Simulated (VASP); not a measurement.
# NaTlSb (P4/nmm) in VASP: single point with PBE

Aim: the single point of NaTlSb with PBE.

Program: VASP 6.6.1. These are calculated values, not measurements. Logs are shortened: lines on timing, memory, paths and dates and some standing lists are left out, and cuts for length are marked.

## (1) The cell of the first run

It takes space group P4/nmm (No. 129, tetragonal). The conventional cell has a = 4.797 Å, b = 4.797 Å, c = 8.093 Å, α = 90.00°, β = 90.00°, γ = 90.00°. Tl (site symmetry -4m2) has 4 Sb at 2.99 Å and 4 Tl at 3.39 Å and 4 Na at 3.69 Å within 3.9 Å. Na (site symmetry 4mm) has 6 Sb at 3.50 to 4.60 Å and 4 Tl at 3.69 Å and 4 Na at 4.20 Å within 4.6 Å. Sb (site symmetry 4mm) has 4 Tl at 2.99 Å and 5 Na at 3.50 to 3.54 Å within 3.9 Å.

## (2) Single point, PBE

File INCAR:

```
SYSTEM = NaTlSb
ALGO = Normal
EDIFF = 1E-6
ENCUT = 500
GGA = PE
GGA_COMPAT = .FALSE.
ISIF = 2
ISMEAR = -1
LASPH = .TRUE.
LCHARG = .FALSE.
LREAL = .FALSE.
LWAVE = .FALSE.
NBANDS = 34
NELM = 120
PREC = Accurate
SIGMA = 0.1
```

File KPOINTS:

```
k-points
0
G
  7 7 4
  0 0 0
```

File POSCAR:

```
NaTlSb
1.0
    4.7974880000      0.0000000000      0.0000000000
    0.0000000000      4.7974880000      0.0000000000
    0.0000000000      0.0000000000      8.0930590000
Tl Na Sb
2 2 2
Direct
    0.7500000000      0.2500000000      0.5000000000
    0.2500000000      0.7500000000      0.5000000000
    0.2500000000      0.2500000000      0.1530000000
    0.7500000000      0.7500000000      0.8470000000
    0.2500000000      0.2500000000      0.7210000000
    0.7500000000      0.7500000000      0.2790000000
```

Potentials or basis: VASP PAW PBE potentials, release 64 (Tl_d, Na_pv, Sb).

The run is started by

```
cat potpaw_PBE.64/Tl_d/POTCAR potpaw_PBE.64/Na_pv/POTCAR potpaw_PBE.64/Sb/POTCAR > POTCAR
mpirun -np 1 vasp_std > vasp.out
```

OUTCAR:

```text
SYSTEM = NaTlSb
   EDIFF = 1E-6
   ENCUT = 500
   GGA = PE
   ISIF = 2
   ISMEAR = -1
   LASPH = .TRUE.
   LREAL = .FALSE.
   NELM = 120
   PREC = Accurate

 ion  position               nearest neighbor table
   1  0.750  0.250  0.500-   5 2.99   6 2.99   6 2.99   5 2.99   2 3.39   2 3.39   2 3.39   2 3.39

   2  0.250  0.750  0.500-   5 2.99   6 2.99   5 2.99   6 2.99   1 3.39   1 3.39   1 3.39   1 3.39

   3  0.250  0.250  0.153-
   4  0.750  0.750  0.847-
   5  0.250  0.250  0.721-   1 2.99   2 2.99   2 2.99   1 2.99
   6  0.750  0.750  0.279-   1 2.99   2 2.99   1 2.99   2 2.99

  LATTYP: Found a simple tetragonal cell.
 ALAT       =     4.7974880000
 C/A-ratio  =     1.6869367886

  Lattice vectors:

 A1 = (   4.7974880000,   0.0000000000,   0.0000000000)
 A2 = (   0.0000000000,   4.7974880000,   0.0000000000)
 A3 = (   0.0000000000,   0.0000000000,   8.0930590000)

Analysis of symmetry for initial positions (statically):
=====================================================================
 Subroutine PRICEL returns:
 Original cell was already a primitive cell.

 Routine SETGRP: Setting up the symmetry group for a
 simple tetragonal supercell.

 Subroutine GETGRP returns: Found 16 space group operations
 (whereof  4 operations were pure point group operations)
 out of a pool of 16 trial point group operations.

The static configuration has the point symmetry C_2h.
 The point group associated with its full space group is D_4h.

Analysis of symmetry for dynamics (positions and initial velocities):
=====================================================================
 Subroutine PRICEL returns:
 Original cell was already a primitive cell.

 Routine SETGRP: Setting up the symmetry group for a
 simple tetragonal supercell.

 Subroutine GETGRP returns: Found 16 space group operations
 (whereof  4 operations were pure point group operations)
 out of a pool of 16 trial point group operations.

The dynamic configuration has the point symmetry C_2h.
 The point group associated with its full space group is D_4h.

 Subroutine INISYM returns: Found 16 space group operations
 (whereof  4 operations are pure point group operations),
 and found     1 'primitive' translations

----------------------------------------------------------------------------------------

                                     Primitive cell

  volume of cell :     186.2690

  direct lattice vectors                    reciprocal lattice vectors
     4.797488000  0.000000000  0.000000000     0.208442418  0.000000000  0.000000000
     0.000000000  4.797488000  0.000000000     0.000000000  0.208442418  0.000000000
     0.000000000  0.000000000  8.093059000     0.000000000  0.000000000  0.123562673

  length of vectors
     4.797488000  4.797488000  8.093059000     0.208442418  0.208442418  0.123562673

  position of ions in fractional coordinates (direct lattice)
     0.750000000  0.250000000  0.500000000
     0.250000000  0.750000000  0.500000000
     0.250000000  0.250000000  0.153000000
     0.750000000  0.750000000  0.847000000
     0.250000000  0.250000000  0.721000000
     0.750000000  0.750000000  0.279000000

  ion indices of the primitive-cell ions
   primitive index   ion index
                 1           1
                 2           2
                 3           3
                 4           4
                 5           5
                 6           6

----------------------------------------------------------------------------------------

 KPOINTS: k-points

Automatic generation of k-mesh.
 Grid dimensions read from file:
 generate k-points for:    7    7    4

 Generating k-lattice:

  Cartesian coordinates                     Fractional coordinates (reciprocal lattice)
     0.029777488  0.000000000  0.000000000     0.142857143  0.000000000  0.000000000
     0.000000000  0.029777488  0.000000000     0.000000000  0.142857143  0.000000000
     0.000000000  0.000000000  0.030890668     0.000000000  0.000000000  0.250000000

  Length of vectors
     0.029777488  0.029777488  0.030890668

  Shift w.r.t. Gamma in fractional coordinates (k-lattice)
     0.000000000  0.000000000  0.000000000

 Subroutine IBZKPT returns following result:
 ===========================================

 Found     30 irreducible k-points:

 Following reciprocal coordinates:
            Coordinates               Weight
  0.000000  0.000000  0.000000      1.000000
  0.142857  0.000000  0.000000      4.000000
  0.285714  0.000000  0.000000      4.000000
  0.428571  0.000000  0.000000      4.000000
  0.142857  0.142857  0.000000      4.000000
  0.285714  0.142857  0.000000      8.000000
[... 16 lines left out ...]
  0.285714  0.000000  0.500000      4.000000
  0.428571  0.000000  0.500000      4.000000
 [... further k-points ...]
   k-points           NKPTS =     30   k-points in BZ     NKDIM =     30   number of bands    NBANDS=     34
   number of dos      NEDOS =    301   number of ions     NIONS =      6
   total plane-waves  NPLWV =  77760
   dimension x,y,z NGX =    36 NGY =   36 NGZ =   60
   dimension x,y,z NGXF=    72 NGYF=   72 NGZF=  120
   ions per type =               2   2   2
   NGX,Y,Z   is equivalent  to a cutoff of  12.47, 12.47, 12.33 a.u.
   NGXF,Y,Z  is equivalent  to a cutoff of  24.95, 24.95, 24.65 a.u.
 SYSTEM =  NaTlSb
   PREC   = accura    normal or accurate (medium, high low for compatibility)
   ISTART =      0    job   : 0-new  1-cont  2-samecut
   ICHARG =      2    charge: 1-file 2-atom 10-const
   ISPIN  =      1    spin polarized calculation?
   LNONCOLLINEAR =      F non collinear calculations
   LSORBIT =      F    spin-orbit coupling
   LASPH  =      T    aspherical Exc in radial PAW
   ENCUT  =  500.0 eV  36.75 Ry    6.06 a.u.   8.75  8.75 14.76*2*pi/ulx,y,z
   NELM   =    120;   NELMIN=  2; NELMDL= -5     # of ELM steps
   EDIFF  = 0.1E-05   stopping-criterion for ELM
   LREAL  =      F    real-space projection
   EDIFFG = 0.1E-04   stopping-criterion for IOM
   NSW    =      0    number of steps for IOM
   IBRION =     -1    ionic relax: 0-MD 1-quasi-New 2-CG
   NFREE  =      0    steps in history (QN), initial steepest desc. (CG)
   ISIF   =      2    stress and relaxation
   ISYM   =      2    0-nonsym 1-usesym 2-fastsym
   POTIM  = 0.5000    time-step for ionic-motion
   TEBEG  =    0.0;   TEEND  =   0.0 temperature during run
   PSTRESS=    0.0 pullay stress
   NELECT =      50.0000    total number of electrons
   NUPDOWN=      -1.0000    fix difference up-down
   EMIN   =  10.00;   EMAX   =-10.00  energy-range for DOS
   EFERMI =   0.00;   METHOD = LEGACY
   ISMEAR =    -1;   SIGMA  =   0.10  broadening in eV -4-tet -1-fermi 0-gaus
   EFERMI_NEDOS =   21; number of points for ismear=-14 and -15
   IALGO  =     38    algorithm
   IMIX   =      4    mixing-type and parameters
     AMIX     =   0.40;   BMIX     =  1.00
     AMIX_MAG =   1.60;   BMIX_MAG =  1.00
  volume/ion in A,a.u.               =      31.04       209.50
  Fermi-wavevector in a.u.,A,eV,Ry     =   1.056050  1.995646 15.173796  1.115243
  Thomas-Fermi vector in A             =   2.191272
   LORBIT       =      0    0 simple, 1 ext, 2 COOP (PROOUT), +10 PAW based schemes
   GGA     = PE    functional components
   LHFCALC =     F    Hartree Fock is set to
   AEXX    =    0.0000 exact exchange contribution
   IVDW    =     0    specifies the selected vdW correction
   LEPSILON=     F    determine dielectric tensor
   LRPA    =     F    only Hartree local field effects (RPA)
 non-spin polarized calculation
  energy-cutoff  :      500.00
  volume of cell :      186.27
 maximum number of plane-waves:      4766
 NGX is ok and might be reduce to    36

 number of electron      50.0000008 magnetization

 Free energy of the ion-electron system (eV)
  ---------------------------------------------------
  ext. energy  EPLUGINS =         0.00000000
  ---------------------------------------------------
  free energy    TOTEN  =       -15.78671978 eV

  energy without entropy =      -15.68977312  energy(sigma->0) =      -15.73824645

 E-fermi :   4.6584     XC(G=0):  -8.5442

 val. band max:        4.6460962248   @ k =   0.4286   0.4286   0.2500
 cond. band min:       4.6594825776   @ k =   0.4286   0.1429   0.0000
 fundamental gap:      0.0133863528
 Fermi energy:         4.6584406847

 k-point     1 :       0.0000    0.0000    0.0000
  band No.  band energies     occupation
      1     -20.5582      2.00000
      2     -20.5555      2.00000
      3     -20.5449      2.00000
      4     -20.5449      2.00000
      5     -20.5423      2.00000
      6     -20.5423      2.00000
[... 26 lines left out ...]
     33       9.2808      0.00000
     34       9.5829      0.00000

 k-point     2 :       0.1429    0.0000    0.0000
  band No.  band energies     occupation
      1     -20.5581      2.00000
      2     -20.5557      2.00000
      3     -20.5449      2.00000
      4     -20.5447      2.00000
      5     -20.5426      2.00000
      6     -20.5424      2.00000
[... 26 lines left out ...]
     33       9.0985      0.00000
     34       9.3147      0.00000

 k-point     3 :       0.2857    0.0000    0.0000
  band No.  band energies     occupation
      1     -20.5578      2.00000
      2     -20.5561      2.00000
      3     -20.5449      2.00000
      4     -20.5443      2.00000
      5     -20.5433      2.00000
      6     -20.5427      2.00000
[... 26 lines left out ...]
     33       8.7115      0.00000
     34       9.3250      0.00000

 k-point     4 :       0.4286    0.0000    0.0000
  band No.  band energies     occupation
      1     -20.5573      2.00000
      2     -20.5567      2.00000
      3     -20.5447      2.00000
      4     -20.5441      2.00000
      5     -20.5437      2.00000
      6     -20.5432      2.00000
[... 26 lines left out ...]
     33       9.3394      0.00000
     34       9.7187      0.00000

 k-point     5 :       0.1429    0.1429    0.0000
  band No.  band energies     occupation
      1     -20.5580      2.00000
      2     -20.5558      2.00000
      3     -20.5452      2.00000
      4     -20.5444      2.00000
      5     -20.5430      2.00000
      6     -20.5424      2.00000
[... 621 lines left out ...]
 k-point    22 :       0.1429    0.0000    0.5000
  band No.  band energies     occupation
      1     -20.5580      2.00000
      2     -20.5557      2.00000
      3     -20.5449      2.00000
      4     -20.5447      2.00000
      5     -20.5426      2.00000
      6     -20.5424      2.00000
[... 26 lines left out ...]
     33       8.6225      0.00000
     34       9.4276      0.00000

 k-point    23 :       0.2857    0.0000    0.5000
  band No.  band energies     occupation
      1     -20.5577      2.00000
      2     -20.5562      2.00000
      3     -20.5449      2.00000
      4     -20.5443      2.00000
      5     -20.5433      2.00000
      6     -20.5427      2.00000
[... 26 lines left out ...]
     33       9.0087      0.00000
     34       9.4046      0.00000

 k-point    24 :       0.4286    0.0000    0.5000
  band No.  band energies     occupation
      1     -20.5573      2.00000
      2     -20.5567      2.00000
      3     -20.5447      2.00000
      4     -20.5441      2.00000
      5     -20.5437      2.00000
      6     -20.5432      2.00000
[... 26 lines left out ...]
     33       9.1598      0.00000
     34       9.3820      0.00000

 [... further k-points ...]
[... 5 lines left out ...]
  --------------------------------------------------------------------------------------
  -------------------------------------------------------------------------------------
  Total        5.7012244      5.7012244      2.5074413      0.0000000      0.0000000      0.0000000
  in kB       49.0386172     49.0386172     21.5675522      0.0000000      0.0000000      0.0000000
  external PRESSURE =      39.8815955 kB  Pullay stress =       0.0000000 kB

 VOLUME and BASIS-vectors are now :
 -----------------------------------------------------------------------------
  energy-cutoff  :      500.00
  volume of cell :      186.27
      direct lattice vectors                 reciprocal lattice vectors
     4.797488000  0.000000000  0.000000000     0.208442418  0.000000000  0.000000000
     0.000000000  4.797488000  0.000000000     0.000000000  0.208442418  0.000000000
     0.000000000  0.000000000  8.093059000     0.000000000  0.000000000  0.123562673

 POSITION                                       TOTAL-FORCE (eV/Angst)
 -----------------------------------------------------------------------------------
      3.59812      1.19937      4.04653         0.000000      0.000000      0.000000
      1.19937      3.59812      4.04653         0.000000     -0.000000      0.000000
      1.19937      1.19937      1.23824        -0.000000      0.000000     -0.112195
      3.59812      3.59812      6.85482        -0.000000      0.000000      0.112195
      1.19937      1.19937      5.83510        -0.000000     -0.000000      1.205237
      3.59812      3.59812      2.25796         0.000000      0.000000     -1.205237
 -----------------------------------------------------------------------------------
    total drift:                                0.000000      0.000000      0.000000

  FREE ENERGIE OF THE ION-ELECTRON SYSTEM (eV)
  ---------------------------------------------------
  free  energy   TOTEN  =       -15.7867197802 eV

  energy  without entropy=      -15.6897731216  energy(sigma->0) =      -15.73824645
```

Wall time 2.8 min (1 thread of Intel Xeon 8481C, shared host); peak memory 0.37 GiB.

Results:

| Property | Result |
| --- | --- |
| Free energy | -15.7867 eV |
| Pressure | 4.0 GPa |
| Largest force | 1.205 eV/Å |
| Band gap on the k mesh | zero (bands 25 and 26 overlap by 1.26 eV) |

Forces on the atoms (eV/Å):
```
Tl   0.000  0.000  0.000
Tl   0.000  0.000  0.000
Na   0.000  0.000 -0.112
Na   0.000  0.000  0.112
Sb   0.000  0.000  1.205
Sb   0.000  0.000 -1.205
```

Caveat: the cell stands under pressure; spin-orbit coupling is left out, which moves the levels of the heavy elements; forces of over 1 eV/Å act on the atoms, so gaps and moduli don't describe the material at rest.
